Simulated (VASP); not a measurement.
# AlGaAs2 (R3m) in VASP: single point with PBEsol

Aim: the single point of AlGaAs2 with PBEsol.

Everything below comes from runs of VASP 6.6.1. Logs are shortened: lines on timing, memory, paths and dates and some standing lists are left out, and cuts for length are marked.

## (1) The cell of the first run

Symmetry: R3m, No. 160, trigonal system. The conventional cell has a = 4.040 Å, b = 4.040 Å, c = 19.790 Å, α = 90.00°, β = 90.00°, γ = 120.00°. Al (site symmetry 3m) has 4 As at 2.47 Å within 3.3 Å. Ga (site symmetry 3m) has 4 As at 2.47 Å within 3.3 Å. Within 3.3 Å of As (site symmetry 3m) lie 3 Al at 2.47 Å and 1 Ga at 2.47 Å. As (site symmetry 3m) has 3 Ga at 2.47 Å and 1 Al at 2.47 Å within 3.3 Å.

## (2) Single point, PBEsol

File INCAR:

```
SYSTEM = AlGaAs2
ALGO = Normal
EDIFF = 1E-6
ENCUT = 500
GGA = PS
GGA_COMPAT = .FALSE.
ISIF = 2
ISMEAR = 0
LASPH = .TRUE.
LCHARG = .FALSE.
LREAL = .FALSE.
LWAVE = .FALSE.
NBANDS = 21
NELM = 120
PREC = Accurate
SIGMA = 0.1
```

File KPOINTS:

```
k-points
0
G
  6 6 6
  0 0 0
```

File POSCAR:

```
AlGaAs2
1.0
    0.0000000000     -2.8564959200     -2.8564959200
   -2.8564959200      0.0000000000     -2.8564959200
    2.8564959200      2.8564959200     -5.7129918500
Al Ga As
1 1 2
Direct
    0.5000000000      0.5000000000      0.5000000000
    0.0000000000      0.0000000000      0.0000000000
    0.8750000000      0.8750000000      0.3750000000
    0.3750000000      0.3750000000      0.8750000000
```

Potentials or basis: VASP PAW PBE potentials, release 64 (Al, Ga_d, As).

On the command line:

```sh
$ cat potpaw_PBE.64/Al/POTCAR potpaw_PBE.64/Ga_d/POTCAR potpaw_PBE.64/As/POTCAR > POTCAR
$ mpirun -np 1 vasp_std > vasp.out
```

OUTCAR:

```text
SYSTEM = AlGaAs2
   EDIFF = 1E-6
   ENCUT = 500
   GGA = PS
   ISIF = 2
   ISMEAR = 0
   LASPH = .TRUE.
   LREAL = .FALSE.
   NELM = 120
   PREC = Accurate

 ion  position               nearest neighbor table
   1  0.500  0.500  0.500-   3 2.47   3 2.47   3 2.47   4 2.47
   2  0.000  0.000  0.000-   4 2.47   4 2.47   4 2.47   3 2.47
   3  0.875  0.875  0.375-   1 2.47   1 2.47   1 2.47   2 2.47
   4  0.375  0.375  0.875-   2 2.47   2 2.47   2 2.47   1 2.47

  LATTYP: Found a trigonal (rhomboedric) cell.
 ALAT       =     6.9969574604
 COS(alpha) =     0.8333333335

  Lattice vectors:

 A1 = (   2.8564959200,   5.7129918400,  -2.8564959300)
 A2 = (   5.7129918400,   2.8564959200,  -2.8564959300)
 A3 = (   2.8564959200,   2.8564959200,  -5.7129918500)

Analysis of symmetry for initial positions (statically):
=====================================================================
 Subroutine PRICEL returns:
 Original cell was already a primitive cell.

 Routine SETGRP: Setting up the symmetry group for a
 trigonal (rhombohedral) supercell.

 Subroutine GETGRP returns: Found  6 space group operations
 (whereof  6 operations were pure point group operations)
 out of a pool of 12 trial point group operations.

The static configuration has the point symmetry C_3v.

Analysis of symmetry for dynamics (positions and initial velocities):
=====================================================================
 Subroutine PRICEL returns:
 Original cell was already a primitive cell.

 Routine SETGRP: Setting up the symmetry group for a
 trigonal (rhombohedral) supercell.

 Subroutine GETGRP returns: Found  6 space group operations
 (whereof  6 operations were pure point group operations)
 out of a pool of 12 trial point group operations.

The dynamic configuration has the point symmetry C_3v.

 Subroutine INISYM returns: Found  6 space group operations
 (whereof  6 operations are pure point group operations),
 and found     1 'primitive' translations

----------------------------------------------------------------------------------------

                                     Primitive cell

  volume of cell :      93.2311

  direct lattice vectors                    reciprocal lattice vectors
     0.000000000 -2.856495920 -2.856495920     0.087519817 -0.262559451 -0.087519817
    -2.856495920  0.000000000 -2.856495920    -0.262559451  0.087519817 -0.087519817
     2.856495920  2.856495920 -5.712991850     0.087519817  0.087519817 -0.087519817

  length of vectors
     4.039695271  4.039695271  6.996957465     0.290270395  0.290270395  0.151588769

  position of ions in fractional coordinates (direct lattice)
     0.500000000  0.500000000  0.500000000
     0.000000000  0.000000000  0.000000000
     0.875000000  0.875000000  0.375000000
     0.375000000  0.375000000  0.875000000

  ion indices of the primitive-cell ions
   primitive index   ion index
                 1           1
                 2           2
                 3           3
                 4           4

----------------------------------------------------------------------------------------

 KPOINTS: k-points

Automatic generation of k-mesh.
 Grid dimensions read from file:
 generate k-points for:    6    6    6

 Generating k-lattice:

  Cartesian coordinates                     Fractional coordinates (reciprocal lattice)
     0.014586636 -0.043759908 -0.014586636     0.166666667  0.000000000 -0.000000000
    -0.043759908  0.014586636 -0.014586636     0.000000000  0.166666667 -0.000000000
     0.014586636  0.014586636 -0.014586636     0.000000000  0.000000000  0.166666667

  Length of vectors
     0.048378399  0.048378399  0.025264795

  Shift w.r.t. Gamma in fractional coordinates (k-lattice)
     0.000000000  0.000000000  0.000000000

 Subroutine IBZKPT returns following result:
 ===========================================

 Found     32 irreducible k-points:

 Following reciprocal coordinates:
            Coordinates               Weight
  0.000000  0.000000  0.000000      1.000000
  0.166667  0.000000  0.000000      6.000000
  0.333333  0.000000  0.000000      6.000000
  0.500000  0.000000  0.000000      3.000000
  0.166667  0.166667  0.000000      6.000000
  0.333333  0.166667 -0.000000     12.000000
[... 16 lines left out ...]
 -0.166667  0.500000  0.166667     12.000000
 -0.333333 -0.333333  0.166667      6.000000
 [... further k-points ...]
   k-points           NKPTS =     32   k-points in BZ     NKDIM =     32   number of bands    NBANDS=     21
   number of dos      NEDOS =    301   number of ions     NIONS =      4
   total plane-waves  NPLWV =  48600
   dimension x,y,z NGX =    30 NGY =   30 NGZ =   54
   dimension x,y,z NGXF=    60 NGYF=   60 NGZF=  108
   ions per type =               1   1   2
   NGX,Y,Z   is equivalent  to a cutoff of  12.35, 12.35, 12.83 a.u.
   NGXF,Y,Z  is equivalent  to a cutoff of  24.69, 24.69, 25.66 a.u.
 SYSTEM =  AlGaAs2
   PREC   = accura    normal or accurate (medium, high low for compatibility)
   ISTART =      0    job   : 0-new  1-cont  2-samecut
   ICHARG =      2    charge: 1-file 2-atom 10-const
   ISPIN  =      1    spin polarized calculation?
   LNONCOLLINEAR =      F non collinear calculations
   LSORBIT =      F    spin-orbit coupling
   LASPH  =      T    aspherical Exc in radial PAW
   ENCUT  =  500.0 eV  36.75 Ry    6.06 a.u.   7.37  7.37 12.76*2*pi/ulx,y,z
   NELM   =    120;   NELMIN=  2; NELMDL= -5     # of ELM steps
   EDIFF  = 0.1E-05   stopping-criterion for ELM
   LREAL  =      F    real-space projection
   EDIFFG = 0.1E-04   stopping-criterion for IOM
   NSW    =      0    number of steps for IOM
   IBRION =     -1    ionic relax: 0-MD 1-quasi-New 2-CG
   NFREE  =      0    steps in history (QN), initial steepest desc. (CG)
   ISIF   =      2    stress and relaxation
   ISYM   =      2    0-nonsym 1-usesym 2-fastsym
   POTIM  = 0.5000    time-step for ionic-motion
   TEBEG  =    0.0;   TEEND  =   0.0 temperature during run
   PSTRESS=    0.0 pullay stress
   NELECT =      26.0000    total number of electrons
   NUPDOWN=      -1.0000    fix difference up-down
   EMIN   =  10.00;   EMAX   =-10.00  energy-range for DOS
   EFERMI =   0.00;   METHOD = LEGACY
   ISMEAR =     0;   SIGMA  =   0.10  broadening in eV -4-tet -1-fermi 0-gaus
   EFERMI_NEDOS =   21; number of points for ismear=-14 and -15
   IALGO  =     38    algorithm
   IMIX   =      4    mixing-type and parameters
     AMIX     =   0.40;   BMIX     =  1.00
     AMIX_MAG =   1.60;   BMIX_MAG =  1.00
  volume/ion in A,a.u.               =      23.31       157.29
  Fermi-wavevector in a.u.,A,eV,Ry     =   1.069578  2.021209 15.565017  1.143996
  Thomas-Fermi vector in A             =   2.205261
   LORBIT       =      0    0 simple, 1 ext, 2 COOP (PROOUT), +10 PAW based schemes
   GGA     = PS    functional components
   LHFCALC =     F    Hartree Fock is set to
   AEXX    =    0.0000 exact exchange contribution
   IVDW    =     0    specifies the selected vdW correction
   LEPSILON=     F    determine dielectric tensor
   LRPA    =     F    only Hartree local field effects (RPA)
 non-spin polarized calculation
 Gauss-broadening in eV      SIGMA  =   0.10
  energy-cutoff  :      500.00
  volume of cell :       93.23
 maximum number of plane-waves:      2413
 NGX is ok and might be reduce to    30
   NGX = 15   NGY = 15   NGZ = 25

 number of electron      25.9999991 magnetization

 Free energy of the ion-electron system (eV)
  ---------------------------------------------------
  ext. energy  EPLUGINS =         0.00000000
  ---------------------------------------------------
  free energy    TOTEN  =       -19.11747094 eV

  energy without entropy =      -19.11747093  energy(sigma->0) =      -19.11747094

 E-fermi :   3.8977     XC(G=0):  -9.3609

 val. band max:        3.5545765194   @ k =   0.0000   0.0000   0.0000
 cond. band min:       4.2300919487   @ k =   0.0000   0.0000   0.0000
 fundamental gap:      0.6755154294
 Fermi energy:         3.8976943281

 k-point     1 :       0.0000    0.0000    0.0000
  band No.  band energies     occupation
      1     -11.0341      2.00000
      2     -10.9874      2.00000
      3     -10.9874      2.00000
      4     -10.9263      2.00000
      5     -10.9263      2.00000
      6      -8.6032      2.00000
[... 13 lines left out ...]
     20       8.1270      0.00000
     21      11.0864      0.00000

 k-point     2 :       0.1667    0.0000    0.0000
  band No.  band energies     occupation
      1     -11.0360      2.00000
      2     -10.9931      2.00000
      3     -10.9812      2.00000
      4     -10.9295      2.00000
      5     -10.9256      2.00000
      6      -8.3388      2.00000
[... 13 lines left out ...]
     20       9.0105      0.00000
     21      11.1368      0.00000

 k-point     3 :       0.3333    0.0000    0.0000
  band No.  band energies     occupation
      1     -11.0504      2.00000
      2     -10.9930      2.00000
      3     -10.9706      2.00000
      4     -10.9352      2.00000
      5     -10.9224      2.00000
      6      -7.6264      2.00000
[... 13 lines left out ...]
     20      10.6729      0.00000
     21      10.8590      0.00000
[... 457 lines left out ...]
 k-point    23 :      -0.1667    0.5000    0.1667
  band No.  band energies     occupation
      1     -11.0558      2.00000
      2     -10.9915      2.00000
      3     -10.9686      2.00000
      4     -10.9350      2.00000
      5     -10.9230      2.00000
      6      -6.8836      2.00000
[... 13 lines left out ...]
     20      10.5494      0.00000
     21      11.6728      0.00000

 k-point    24 :      -0.3333   -0.3333    0.1667
  band No.  band energies     occupation
      1     -11.0509      2.00000
      2     -10.9926      2.00000
      3     -10.9705      2.00000
      4     -10.9351      2.00000
      5     -10.9223      2.00000
      6      -7.4145      2.00000
[... 13 lines left out ...]
     20      11.3805      0.00000
     21      11.7302      0.00000

 [... further k-points ...]

------------------------ aborting loop because EDIFF is reached ----------------------------------------

  FORCE on cell =-STRESS in cart. coord.  units (eV):
  Direction    XX          YY          ZZ          XY          YZ          ZX
  --------------------------------------------------------------------------------------
  -------------------------------------------------------------------------------------
  Total       -0.8247743     -0.8247743     -0.8247743     -0.0145638      0.0145638      0.0145638
  in kB      -14.1737534    -14.1737534    -14.1737535     -0.2502791      0.2502791      0.2502791
  external PRESSURE =     -14.1737534 kB  Pullay stress =       0.0000000 kB

 VOLUME and BASIS-vectors are now :
 -----------------------------------------------------------------------------
  energy-cutoff  :      500.00
  volume of cell :       93.23
      direct lattice vectors                 reciprocal lattice vectors
     0.000000000 -2.856495920 -2.856495920     0.087519817 -0.262559451 -0.087519817
    -2.856495920  0.000000000 -2.856495920    -0.262559451  0.087519817 -0.087519817
     2.856495920  2.856495920 -5.712991850     0.087519817  0.087519817 -0.087519817

 POSITION                                       TOTAL-FORCE (eV/Angst)
 -----------------------------------------------------------------------------------
      0.00000      0.00000     -5.71299        -0.036047     -0.036047      0.036047
      0.00000      0.00000      0.00000         0.015362      0.015362     -0.015362
     -1.42825     -1.42825     -7.14124         0.014348      0.014348     -0.014348
      1.42825      1.42825     -7.14124         0.006337      0.006337     -0.006337
 -----------------------------------------------------------------------------------
    total drift:                                0.000114      0.000114     -0.000118

  FREE ENERGIE OF THE ION-ELECTRON SYSTEM (eV)
  ---------------------------------------------------
  free  energy   TOTEN  =       -19.1174709425 eV

  energy  without entropy=      -19.1174709340  energy(sigma->0) =      -19.11747094
```

Wall time 59 s (1 thread of Intel Xeon 8481C, shared host); peak memory 0.24 GiB.

Results:

| Item | Value |
| --- | --- |
| Free energy | -19.1175 eV |
| Pressure | -1.4 GPa |
| Largest force | 0.062 eV/Å |
| Band gap on the k mesh | 0.68 eV |

Forces in eV/Å, atoms in the order of the input:
```
Al  -0.036 -0.036  0.036
Ga   0.015  0.015 -0.015
As   0.014  0.014 -0.014
As   0.006  0.006 -0.006
```

Caveat: semilocal functionals underestimate gaps, and a narrow one can read as zero; the PAW data sets were made with another functional, which shifts forces and pressure a little. A k mesh can miss the band edges.
